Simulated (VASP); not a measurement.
# Ti2Ge (P6/mmm) in VASP: a series of runs, part 2 of 2

VASP 6.6.1. Earlier steps stand in the parts before.

**4. Single point, PBE**

INCAR reads:

```
SYSTEM = Ti2Ge
ALGO     = Normal         ! electronic algorithm
EDIFF    = 1E-6           ! SCF threshold, eV
ENCUT    = 520            ! plane-wave cutoff, eV
GGA      = PE             ! functional
ISIF     = 2              ! what is computed and relaxed
ISMEAR   = 0              ! smearing method
LASPH    = .True.         ! aspherical terms in the spheres
LCHARG   = .False.        ! write CHGCAR
LREAL    = .False.        ! projectors in reciprocal space
LWAVE    = .False.        ! write WAVECAR
NBANDS   = 26             ! bands
NELM     = 60             ! most SCF steps
PREC     = Accurate       ! precision mode
SIGMA    = 0.1            ! smearing width, eV
```

KPOINTS reads:

```
k-points
0
Gamma
  6 6 6
  0 0 0
```

POSCAR reads:

```
Ti2Ge
1.0
    4.4860321598      0.0000000000      0.0000000000
   -2.2430160799      3.8850178126      0.0000000000
    0.0000000000      0.0000000000      2.7207975215
Ti Ge
2 1
Direct
    0.3333333333      0.6666666667      0.5000000000
    0.6666666667      0.3333333333      0.5000000000
    0.0000000000      0.0000000000      0.0000000000
```

Potentials or basis: VASP PAW PBE potentials, release 64 (Ti_sv, Ge_d).

The run is started by

```sh
$ cat potpaw_PBE.64/Ti_sv/POTCAR potpaw_PBE.64/Ge_d/POTCAR > POTCAR
$ mpirun -np 1 vasp_std > vasp.out
```

OUTCAR:

```text
SYSTEM = Ti2Ge
   EDIFF = 1E-6
   ENCUT = 520
   GGA = PE
   ISIF = 2
   ISMEAR = 0
   LASPH = .True.
   LREAL = .False.
   NELM = 60
   PREC = Accurate

 ion  position               nearest neighbor table
   1  0.333  0.667  0.500-   2 2.59   2 2.59   2 2.59
   2  0.667  0.333  0.500-   1 2.59   1 2.59   1 2.59
   3  0.000  0.000  0.000-

  LATTYP: Found a hexagonal cell.
 ALAT       =     4.4860321598
 C/A-ratio  =     0.6065042391

  Lattice vectors:

 A1 = (   4.4860321598,   0.0000000000,   0.0000000000)
 A2 = (  -2.2430160799,   3.8850178126,   0.0000000000)
 A3 = (   0.0000000000,   0.0000000000,   2.7207975215)

Analysis of symmetry for initial positions (statically):
=====================================================================
 Subroutine PRICEL returns:
 Original cell was already a primitive cell.

 Routine SETGRP: Setting up the symmetry group for a
 hexagonal supercell.

 Subroutine GETGRP returns: Found 24 space group operations
[... 163 lines left out ...]
  ---------------------------------------------------
  free energy    TOTEN  =       -20.53564544 eV

  energy without entropy =      -20.51793923  energy(sigma->0) =      -20.52679233

 E-fermi :   9.2947     XC(G=0): -12.0167

 val. band max:        9.2911824380   @ k =   0.5000   0.0000   0.5000
 cond. band min:       9.2968179527   @ k =   0.5000   0.0000   0.3333
 fundamental gap:      0.0056355148
 Fermi energy:         9.2947319770

 k-point     1 :       0.0000    0.0000    0.0000
  band No.  band energies     occupation
      1     -47.3216      2.00000
      2     -47.0952      2.00000
      3     -23.8398      2.00000
      4     -23.8398      2.00000
      5     -23.2776      2.00000
      6     -23.1899      2.00000
[... 685 lines left out ...]
     25      13.2745      0.00000
     26      13.5291      0.00000

 [... further k-points ...]

------------------------ aborting loop because EDIFF is reached ----------------------------------------

  FORCE on cell =-STRESS in cart. coord.  units (eV):
  Direction    XX          YY          ZZ          XY          YZ          ZX
  --------------------------------------------------------------------------------------
  -------------------------------------------------------------------------------------
  Total        0.0352089      0.0352089     -0.0401040      0.0000000      0.0000000      0.0000000
  in kB        1.1896281      1.1896281     -1.3550213      0.0000000      0.0000000      0.0000000
  external PRESSURE =       0.3414116 kB  Pullay stress =       0.0000000 kB

 VOLUME and BASIS-vectors are now :
 -----------------------------------------------------------------------------
  energy-cutoff  :      520.00
  volume of cell :       47.42
      direct lattice vectors                 reciprocal lattice vectors
     4.486032160  0.000000000  0.000000000     0.222914140  0.128699539  0.000000000
    -2.243016080  3.885017813  0.000000000     0.000000000  0.257399077  0.000000000
     0.000000000  0.000000000  2.720797522     0.000000000  0.000000000  0.367539294

 POSITION                                       TOTAL-FORCE (eV/Angst)
 -----------------------------------------------------------------------------------
     -0.00000      2.59001      1.36040         0.000000      0.000000     -0.000000
      2.24302      1.29501      1.36040        -0.000000     -0.000000      0.000000
      0.00000      0.00000      0.00000         0.000000      0.000000      0.000000
 -----------------------------------------------------------------------------------
    total drift:                                0.000000      0.000000     -0.000000

  FREE ENERGIE OF THE ION-ELECTRON SYSTEM (eV)
  ---------------------------------------------------
  free  energy   TOTEN  =       -20.5356454352 eV

  energy  without entropy=      -20.5179392289  energy(sigma->0) =      -20.52679233
```

OSZICAR:

```text
N       E                     dE             d eps       ncg     rms          rms(c)
DAV:   1     0.389041816745E+03    0.38904E+03   -0.19457E+04  1566   0.306E+03
DAV:   2     0.345877400841E+02   -0.35445E+03   -0.34854E+03  1464   0.606E+02
DAV:   3    -0.161518353797E+02   -0.50740E+02   -0.49842E+02  2078   0.178E+02
DAV:   4    -0.219055306499E+02   -0.57537E+01   -0.56507E+01  2194   0.491E+01
DAV:   5    -0.221392357010E+02   -0.23371E+00   -0.23358E+00  1970   0.801E+00    0.126E+01
DAV:   6    -0.205821673616E+02    0.15571E+01   -0.10664E+01  1988   0.230E+01    0.366E+00
DAV:   7    -0.205299817121E+02    0.52186E-01   -0.66192E-01  2090   0.734E+00    0.253E+00
DAV:   8    -0.205329523574E+02   -0.29706E-02   -0.12913E-01  1828   0.277E+00    0.468E-01
DAV:   9    -0.205349892674E+02   -0.20369E-02   -0.24323E-02  2248   0.144E+00    0.336E-01
DAV:  10    -0.205357200517E+02   -0.73078E-03   -0.32707E-03  1822   0.446E-01    0.700E-02
DAV:  11    -0.205356450047E+02    0.75047E-04   -0.40202E-04  2170   0.246E-01    0.371E-02
DAV:  12    -0.205356466063E+02   -0.16016E-05   -0.16593E-05  1686   0.366E-02    0.183E-02
DAV:  13    -0.205356453193E+02    0.12870E-05   -0.10823E-05  1812   0.232E-02    0.208E-03
DAV:  14    -0.205356454352E+02   -0.11594E-06   -0.75830E-07   984   0.742E-03
   1 F= -.20535645E+02 E0= -.20526792E+02  d E =-.177062E-01
```

Run time: 19 s. Hardware: 1 thread of AMD EPYC 9R45 (Zen 5), shared host; peak memory 0.15 GiB.

Results:

| Property | Result |
| --- | --- |
| Free energy | -20.5356 eV |
| Pressure | 0.0 GPa |
| Band gap on the k mesh | zero (bands 19 and 20 overlap by 0.59 eV) |

Stress tensor (GPa, compression positive):
```
 0.12  0.00  0.00
 0.00  0.12  0.00
 0.00  0.00 -0.14
```

Levels at points of the mesh, in eV from the Fermi level:
| k point | band 15 | band 16 | band 17 | band 18 | band 19 | band 20 | band 21 | band 22 | band 23 | band 24 |
| --- | --- | --- | --- | --- | --- | --- | --- | --- | --- | --- |
| (0.00, 0.00, 0.00) | -3.51 | -3.51 | -1.97 | -0.34 | 0.07 | 0.07 | 1.31 | 2.03 | 2.03 | 3.30 |
| (0.50, 0.00, 0.00) | -5.73 | -3.01 | -2.13 | -0.82 | -0.44 | -0.38 | 1.81 | 1.91 | 2.24 | 2.88 |
| (0.00, 0.00, 0.50) | -5.58 | -1.71 | -1.71 | -0.96 | -0.96 | 0.29 | 0.29 | 1.22 | 1.22 | 2.62 |
| (0.50, 0.00, 0.50) | -4.70 | -3.28 | -2.56 | -0.61 | -0.01 | 0.00 | 0.84 | 1.64 | 2.71 | 2.98 |

Caveat: the k points lie up to 0.38 Å⁻¹ apart, too coarse for converged energies and pressures of a metal.

**5. The runs side by side**

```csv
cell,k mesh,gap on the mesh (eV),pressure (GPa)
"a = 4.472, b = 4.472, c = 2.735 Å, angles 90.0, 90.0, 120.0°, 3 atoms",6 × 6 × 4,none,-0.2
"a = 3.607, b = 3.607, c = 3.895 Å, angles 90.0, 90.0, 120.0°, 3 atoms",6 × 6 × 6,none,26.1
"a = 4.486, b = 4.486, c = 2.721 Å, angles 90.0, 90.0, 120.0°, 3 atoms",6 × 6 × 6,none,0.0
```

Alike in all rows: task single point; level PBE; potentials or basis VASP PAW PBE potentials, release 64 (Ti_sv, Ge_d); no spin polarisation; cutoff (eV) 520; smearing gaussian 0.1 eV.

Caveats: some runs use coarse meshes; atoms lie so close that the PAW spheres overlap strongly, which falsifies energies and pressures (at least some runs); the stress differs along the axes, from -12 to 45 GPa (at least some runs).

Total energies depend on the potentials used, so only differences within one code and one set of settings carry meaning.

The gap in the log of VASP goes by the Fermi energy; the results here count the filled bands.